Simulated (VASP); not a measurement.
# TiPdSe2 (Pmmm) in VASP: relaxation of cell and atoms with PBE

Aim: the relaxation of cell and atoms of TiPdSe2 with PBE.

All numbers are computed with VASP 6.6.1; they aren't measurements. Logs are shortened: lines on timing, memory, paths and dates and some standing lists are left out, and cuts for length are marked.

## 1. The cell of the first run

It takes space group Pmmm (No. 47, orthorhombic). The conventional cell has a = 3.600 Å, b = 3.600 Å, c = 6.300 Å, α = 90.00°, β = 90.00°, γ = 90.00°. Within 3.2 Å of Ti (site symmetry mmm) lie 4 Se at 2.39 Å. Within 3.2 Å of Pd (site symmetry mmm) lie 4 Se at 2.39 Å. Se (site symmetry mm2) has 2 Ti at 2.39 Å and 2 Pd at 2.39 Å and 2 Se at 3.15 Å within 3.2 Å.

## 2. Relaxation of cell and atoms, PBE, collinear spin

Contents of INCAR:

```
SYSTEM = TiPdSe2
ALGO = Normal
EDIFF = 1E-7
EDIFFG = -0.08
ENCUT = 500
GGA = PE
GGA_COMPAT = .FALSE.
IBRION = 2
ISIF = 3
ISMEAR = 0
ISPIN = 2
LASPH = .TRUE.
LCHARG = .FALSE.
LMAXMIX = 4
LORBIT = 11
LREAL = .FALSE.
LWAVE = .FALSE.
MAGMOM = 1 0 0 0
NELM = 200
NELMIN = 4
NSW = 36
PREC = Accurate
SIGMA = 0.15
```

Contents of KPOINTS:

```
k-points
0
G
  4 4 2
  0 0 0
```

Contents of POSCAR:

```
TiPdSe2
1.0
    3.6000000000      0.0000000000      0.0000000000
    0.0000000000      3.6000000000      0.0000000000
    0.0000000000      0.0000000000      6.3000000000
Ti Pd Se
1 1 2
Direct
    0.0000000000      0.5000000000      0.0000000000
    0.5000000000      0.0000000000      0.5000000000
    0.0000000000      0.0000000000      0.2500000000
    0.0000000000      0.0000000000      0.7500000000
```

Potentials or basis: VASP PAW PBE potentials, release 64 (Ti_sv, Pd, Se).

Launch:

```bash
> cat potpaw_PBE.64/Ti_sv/POTCAR potpaw_PBE.64/Pd/POTCAR potpaw_PBE.64/Se/POTCAR > POTCAR
> mpirun -np 1 vasp_std > vasp.out
```

OUTCAR:

```text
SYSTEM = TiPdSe2
   EDIFF = 1E-7
   EDIFFG = -0.08
   ENCUT = 500
   GGA = PE
   IBRION = 2
   ISIF = 3
   ISMEAR = 0
   ISPIN = 2
   LASPH = .TRUE.
   LORBIT = 11
   LREAL = .FALSE.
   NELM = 200
   NELMIN = 4
   NSW = 36
   PREC = Accurate

 ion  position               nearest neighbor table
   1  0.000  0.500  0.000-   3 2.39   4 2.39   3 2.39   4 2.39
   2  0.500  0.000  0.500-   3 2.39   4 2.39   3 2.39   4 2.39
   3  0.000  0.000  0.250-   1 2.39   2 2.39   1 2.39   2 2.39
   4  0.000  0.000  0.750-   1 2.39   2 2.39   1 2.39   2 2.39

  LATTYP: Found a simple tetragonal cell.
 ALAT       =     3.6000000000
 C/A-ratio  =     1.7500000000

  Lattice vectors:

 A1 = (   3.6000000000,   0.0000000000,   0.0000000000)
 A2 = (   0.0000000000,   3.6000000000,   0.0000000000)
 A3 = (   0.0000000000,   0.0000000000,   6.3000000000)

Analysis of symmetry for initial positions (statically):
=====================================================================
 Subroutine PRICEL returns:
 Original cell was already a primitive cell.

 Routine SETGRP: Setting up the symmetry group for a
 simple tetragonal supercell.

 Subroutine GETGRP returns: Found  8 space group operations
 (whereof  8 operations were pure point group operations)
 out of a pool of 16 trial point group operations.

The static configuration has the point symmetry D_2h.

Analysis of symmetry for dynamics (positions and initial velocities):
=====================================================================
 Subroutine PRICEL returns:
 Original cell was already a primitive cell.

 Routine SETGRP: Setting up the symmetry group for a
 simple tetragonal supercell.

 Subroutine GETGRP returns: Found  8 space group operations
 (whereof  8 operations were pure point group operations)
 out of a pool of 16 trial point group operations.

The dynamic configuration has the point symmetry D_2h.

Analysis of structural, dynamic, and magnetic symmetry:
=====================================================================
 Subroutine PRICEL returns:
 Original cell was already a primitive cell.

 Routine SETGRP: Setting up the symmetry group for a
 simple tetragonal supercell.

 Subroutine GETGRP returns: Found  8 space group operations
 (whereof  8 operations were pure point group operations)
 out of a pool of 16 trial point group operations.

The overall configuration has the point symmetry D_2h.

 Subroutine INISYM returns: Found  8 space group operations
 (whereof  8 operations are pure point group operations),
 and found     1 'primitive' translations

----------------------------------------------------------------------------------------

                                     Primitive cell

  volume of cell :      81.6480

  direct lattice vectors                    reciprocal lattice vectors
     3.600000000  0.000000000  0.000000000     0.277777778  0.000000000  0.000000000
     0.000000000  3.600000000  0.000000000     0.000000000  0.277777778  0.000000000
     0.000000000  0.000000000  6.300000000     0.000000000  0.000000000  0.158730159

  length of vectors
     3.600000000  3.600000000  6.300000000     0.277777778  0.277777778  0.158730159

  position of ions in fractional coordinates (direct lattice)
     0.000000000  0.500000000  0.000000000
     0.500000000  0.000000000  0.500000000
     0.000000000  0.000000000  0.250000000
     0.000000000  0.000000000  0.750000000

  ion indices of the primitive-cell ions
   primitive index   ion index
                 1           1
                 2           2
                 3           3
                 4           4

----------------------------------------------------------------------------------------

 KPOINTS: k-points

Automatic generation of k-mesh.
 Grid dimensions read from file:
 generate k-points for:    4    4    2

 Generating k-lattice:

  Cartesian coordinates                     Fractional coordinates (reciprocal lattice)
     0.069444444  0.000000000  0.000000000     0.250000000  0.000000000  0.000000000
     0.000000000  0.069444444  0.000000000     0.000000000  0.250000000  0.000000000
     0.000000000  0.000000000  0.079365079     0.000000000  0.000000000  0.500000000

  Length of vectors
     0.069444444  0.069444444  0.079365079

  Shift w.r.t. Gamma in fractional coordinates (k-lattice)
     0.000000000  0.000000000  0.000000000

 Subroutine IBZKPT returns following result:
 ===========================================

 Found     18 irreducible k-points:

 Following reciprocal coordinates:
            Coordinates               Weight
  0.000000  0.000000  0.000000      1.000000
  0.250000  0.000000  0.000000      2.000000
  0.000000  0.250000  0.000000      2.000000
  0.500000  0.000000  0.000000      1.000000
  0.000000  0.500000  0.000000      1.000000
  0.250000  0.250000  0.000000      4.000000
[... 10 lines left out ...]
 -0.250000  0.500000  0.500000      2.000000
  0.500000  0.500000  0.500000      1.000000
   k-points           NKPTS =     18   k-points in BZ     NKDIM =     18   number of bands    NBANDS=     22
   number of dos      NEDOS =    301   number of ions     NIONS =      4
   total plane-waves  NPLWV =  37632
   dimension x,y,z NGX =    28 NGY =   28 NGZ =   48
   dimension x,y,z NGXF=    56 NGYF=   56 NGZF=   96
   ions per type =               1   1   2
   NGX,Y,Z   is equivalent  to a cutoff of  12.93, 12.93, 12.67 a.u.
   NGXF,Y,Z  is equivalent  to a cutoff of  25.86, 25.86, 25.33 a.u.
 SYSTEM =  TiPdSe2
   PREC   = accura    normal or accurate (medium, high low for compatibility)
   ISTART =      0    job   : 0-new  1-cont  2-samecut
   ICHARG =      2    charge: 1-file 2-atom 10-const
   ISPIN  =      2    spin polarized calculation?
   LNONCOLLINEAR =      F non collinear calculations
   LSORBIT =      F    spin-orbit coupling
   LASPH  =      T    aspherical Exc in radial PAW
   ENCUT  =  500.0 eV  36.75 Ry    6.06 a.u.   6.56  6.56 11.49*2*pi/ulx,y,z
   NELM   =    200;   NELMIN=  4; NELMDL= -5     # of ELM steps
   EDIFF  = 0.1E-06   stopping-criterion for ELM
   LREAL  =      F    real-space projection
   EDIFFG = -.8E-01   stopping-criterion for IOM
   NSW    =     36    number of steps for IOM
   IBRION =      2    ionic relax: 0-MD 1-quasi-New 2-CG
   NFREE  =      1    steps in history (QN), initial steepest desc. (CG)
   ISIF   =      3    stress and relaxation
   ISYM   =      2    0-nonsym 1-usesym 2-fastsym
   POTIM  = 0.5000    time-step for ionic-motion
   TEBEG  =    0.0;   TEEND  =   0.0 temperature during run
   PSTRESS=    0.0 pullay stress
   NELECT =      34.0000    total number of electrons
   NUPDOWN=      -1.0000    fix difference up-down
   EMIN   =  10.00;   EMAX   =-10.00  energy-range for DOS
   EFERMI =   0.00;   METHOD = LEGACY
   ISMEAR =     0;   SIGMA  =   0.15  broadening in eV -4-tet -1-fermi 0-gaus
   EFERMI_NEDOS =   21; number of points for ismear=-14 and -15
   IALGO  =     38    algorithm
   IMIX   =      4    mixing-type and parameters
     AMIX     =   0.40;   BMIX     =  1.00
     AMIX_MAG =   1.60;   BMIX_MAG =  1.00
  volume/ion in A,a.u.               =      20.41       137.75
  Fermi-wavevector in a.u.,A,eV,Ry     =   1.222511  2.310210 20.334343  1.494532
  Thomas-Fermi vector in A             =   2.357655
   LORBIT       =     11    0 simple, 1 ext, 2 COOP (PROOUT), +10 PAW based schemes
   GGA     = PE    functional components
   LHFCALC =     F    Hartree Fock is set to
   AEXX    =    0.0000 exact exchange contribution
   IVDW    =     0    specifies the selected vdW correction
   LEPSILON=     F    determine dielectric tensor
   LRPA    =     F    only Hartree local field effects (RPA)
 conjugate gradient relaxation of ions
 spin polarized calculation
 Gauss-broadening in eV      SIGMA  =   0.15
  energy-cutoff  :      500.00
  volume of cell :       81.65
 maximum number of plane-waves:      2103
 NGX is ok and might be reduce to    28
   NGX = 13   NGY = 13   NGZ = 23

--------------------------------------- Ionic step        1  -------------------------------------------

 number of electron      34.0000007 magnetization       0.5368291

 Free energy of the ion-electron system (eV)
  ---------------------------------------------------
  ext. energy  EPLUGINS =         0.00000000
  ---------------------------------------------------
  free energy    TOTEN  =       -21.05317260 eV

  energy without entropy =      -21.02983964  energy(sigma->0) =      -21.04150612

 E-fermi :   6.1391     XC(G=0): -10.3549

 val. band max:        6.1301204694   @ k =   0.0000   0.5000   0.5000
 cond. band min:       6.1947200902   @ k =   0.0000   0.0000   0.0000
 fundamental gap:      0.0645996208
 Fermi energy:         6.1391342852

 spin component 1

 k-point     1 :       0.0000    0.0000    0.0000
  band No.  band energies     occupation
      1     -51.4914      1.00000
      2     -27.8319      1.00000
      3     -27.7837      1.00000
      4     -27.7380      1.00000
      5      -8.8700      1.00000
      6      -7.1451      1.00000
[... 14 lines left out ...]
     21       9.5928      0.00000
     22       9.9909      0.00000
[... 907 lines left out ...]
  FREE ENERGIE OF THE ION-ELECTRON SYSTEM (eV)
  ---------------------------------------------------
  free  energy   TOTEN  =       -21.0531726038 eV

  energy  without entropy=      -21.0298396353  energy(sigma->0) =      -21.04150612

--------------------------------------- Ionic step        2  -------------------------------------------

 number of electron      34.0000006 magnetization      -0.0836051

 number of electron      34.0000005 magnetization       0.3008024

 E-fermi :   3.3359     XC(G=0):  -9.0589

 val. band max:        3.3327760515   @ k =   0.2500   0.0000   0.0000
 cond. band min:       3.3536990695   @ k =   0.0000   0.2500   0.0000
 fundamental gap:      0.0209230180
 Fermi energy:         3.3359000467

 spin component 1

 k-point     1 :       0.0000    0.0000    0.0000
  band No.  band energies     occupation
      1     -54.7507      1.00000
      2     -31.0128      1.00000
      3     -30.9861      1.00000
      4     -30.9405      1.00000
      5     -10.0475      1.00000
      6      -9.2922      1.00000
[... 14 lines left out ...]
     21       5.3815      0.00000
     22       5.5358      0.00000
[... 1088 lines left out ...]
 POSITION                                       TOTAL-FORCE (eV/Angst)
 -----------------------------------------------------------------------------------
      0.00000      1.83584      0.00000         0.000000      0.000000      0.000000
      1.82984      0.00000      3.46315        -0.000000      0.000000      0.000000
      0.00000      0.00000      1.76403        -0.000000      0.000000     -0.093018
      0.00000      0.00000      5.16228        -0.000000      0.000000      0.093018
 -----------------------------------------------------------------------------------
    total drift:                                0.000000      0.000000      0.000000

  FREE ENERGIE OF THE ION-ELECTRON SYSTEM (eV)
  ---------------------------------------------------
  free  energy   TOTEN  =       -21.7276776777 eV

  energy  without entropy=      -21.6956023213  energy(sigma->0) =      -21.71164000

--------------------------------------- Ionic step        8  -------------------------------------------

 number of electron      34.0000006 magnetization       1.1480071

 Free energy of the ion-electron system (eV)
  ---------------------------------------------------
  ext. energy  EPLUGINS =         0.00000000
  ---------------------------------------------------
  free energy    TOTEN  =       -21.72828731 eV

  energy without entropy =      -21.69743145  energy(sigma->0) =      -21.71285938

 E-fermi :   4.7059     XC(G=0):  -9.7520

 val. band max:        4.7057841213   @ k =   0.2500   0.0000   0.5000
 cond. band min:       4.7585410833   @ k =   0.0000   0.0000   0.5000
 fundamental gap:      0.0527569620
 Fermi energy:         4.7058990813

 spin component 1

 k-point     1 :       0.0000    0.0000    0.0000
  band No.  band energies     occupation
      1     -53.2578      1.00000
      2     -29.6173      1.00000
      3     -29.4700      1.00000
      4     -29.4486      1.00000
      5      -9.3297      1.00000
      6      -8.2911      1.00000
[... 14 lines left out ...]
     21       7.3775      0.00000
     22       7.5682      0.00000
[... 898 lines left out ...]
 POSITION                                       TOTAL-FORCE (eV/Angst)
 -----------------------------------------------------------------------------------
      0.00000      1.82848      0.00000         0.000000      0.000000      0.000000
      1.83236      0.00000      3.47121         0.000000      0.000000      0.000000
      0.00000      0.00000      1.76257        -0.000000     -0.000000      0.023749
      3.66472      3.65697      5.17984        -0.000000     -0.000000     -0.023749
 -----------------------------------------------------------------------------------
    total drift:                                0.000000     -0.000000      0.000000

  FREE ENERGIE OF THE ION-ELECTRON SYSTEM (eV)
  ---------------------------------------------------
  free  energy   TOTEN  =       -21.7282873080 eV

  energy  without entropy=      -21.6974314450  energy(sigma->0) =      -21.71285938

 reached required accuracy - stopping structural energy minimisation

 total charge

# of ion       s       p       d       tot
------------------------------------------
    1        2.174   6.098   1.858  10.130
    2        0.408   0.379   8.616   9.403
    3        1.448   2.379   0.054   3.882
    4        1.448   2.379   0.054   3.882
--------------------------------------------------
tot          5.479  11.236  10.582  27.297

 magnetization (x)

# of ion       s       p       d       tot
------------------------------------------
    1        0.025   0.012   0.827   0.863
    2        0.005  -0.002  -0.003   0.000
    3       -0.002  -0.027   0.005  -0.024
    4       -0.002  -0.027   0.005  -0.024
--------------------------------------------------
tot          0.026  -0.044   0.835   0.817
```

Run time: 14 min. Hardware: 1 thread of Oxide Virtual Turin-like, shared host; peak memory 0.22 GiB.

Results:

| Item | Value |
| --- | --- |
| Free energy | -21.7283 eV |
| Relaxed volume | 23.26 Å³/atom |
| Relaxed cell | a = 3.665 Å, b = 3.657 Å, c = 6.942 Å, α = 90.00°, β = 90.00°, γ = 90.00° |
| Space group after relaxing (to 0.1 Å) | Pmmm (No. 47) |
| Energy gained by relaxing | 168.8 meV/atom |
| Ionic steps | 8 |
| Pressure after relaxing | -0.1 GPa |
| Largest force after relaxing | 0.024 eV/Å |
| Net moment | 1.15 μB per cell |
| Site moments | Ti +0.86; Pd +0.00; Se -0.02 μB |
| Valence electrons inside the program's atomic spheres | Ti 10.13; Pd 9.40; Se 3.88 |

Forces on the atoms (eV/Å):
```
Ti   0.000  0.000  0.000
Pd   0.000  0.000  0.000
Se   0.000  0.000  0.024
Se   0.000  0.000 -0.024
```

Step by step:
```csv
step,energy change (eV),largest force (eV/Å),pressure (GPa),volume (Å³)
1,0.0000,0.6296,16.29,81.65
2,-0.1311,0.2915,-8.42,108.55
3,-0.6567,0.0993,0.31,94.23
4,-0.6581,0.0754,-0.37,95.06
5,-0.6581,0.0833,-0.15,94.78
6,-0.6657,0.0346,-0.12,94.34
7,-0.6745,0.0930,0.02,93.07
8,-0.6751,0.0237,-0.06,93.04
```

Final structure:
```
Ti Pd Se
1.0
     3.66472    0.00000    0.00000
     0.00000    3.65697    0.00000
     0.00000    0.00000    6.94241
Ti Pd Se
1 1 2
Direct
  0.00000 0.50000 0.00000
  0.50000 0.00000 0.50000
  0.00000 0.00000 0.25389
  0.00000 0.00000 0.74611
```

Levels at points of the mesh, in eV from the Fermi level:
Spin up:
```
           k point  band 14  band 15  band 16  band 17  band 18  band 19  band 20  band 21
(0.00, 0.00, 0.00)    -1.55    -1.51    -1.45    -1.33    -0.19    -0.17     0.67     2.67
(0.50, 0.00, 0.00)    -1.88    -1.86    -0.18    -0.08     0.18     0.72     0.87     1.03
(0.00, 0.50, 0.00)    -1.88    -1.18    -1.09    -0.78     0.43     0.89     1.11     1.84
(0.50, 0.50, 0.00)    -2.00    -1.89    -1.31    -0.21     0.30     0.41     0.74     1.08
(0.00, 0.00, 0.50)    -1.89    -1.77    -1.52    -0.22     0.05     0.67     1.03     1.23
(0.50, 0.00, 0.50)    -1.86    -1.57    -1.03    -0.86     0.20     0.22     0.68     1.75
(0.00, 0.50, 0.50)    -1.67    -1.08    -1.02    -0.72    -0.51     0.44     0.90     2.67
(0.50, 0.50, 0.50)    -1.99    -1.22    -0.55    -0.50     0.33     0.61     0.74     1.35
```
Spin down:
```
           k point  band 14  band 15  band 16  band 17  band 18  band 19
(0.00, 0.00, 0.00)    -1.55    -1.34    -1.32    -0.15     0.31     0.40
(0.50, 0.00, 0.00)    -1.88    -1.86    -0.09     0.44     0.92     1.41
(0.00, 0.50, 0.00)    -1.76    -1.16    -0.78     0.44     1.22     1.63
(0.50, 0.50, 0.00)    -2.00    -1.81    -1.12     0.54     0.61     0.65
(0.00, 0.00, 0.50)    -1.78    -1.78    -0.21    -0.13     0.69     1.06
(0.50, 0.00, 0.50)    -1.85    -1.44    -0.86    -0.73     0.92     0.94
(0.00, 0.50, 0.50)    -1.60    -1.04    -0.69    -0.09     0.45     1.23
(0.50, 0.50, 0.50)    -1.99    -1.21    -0.57     0.21     0.64     0.89
```

Caveat: the k points lie up to 0.45 Å⁻¹ apart in the final cell.
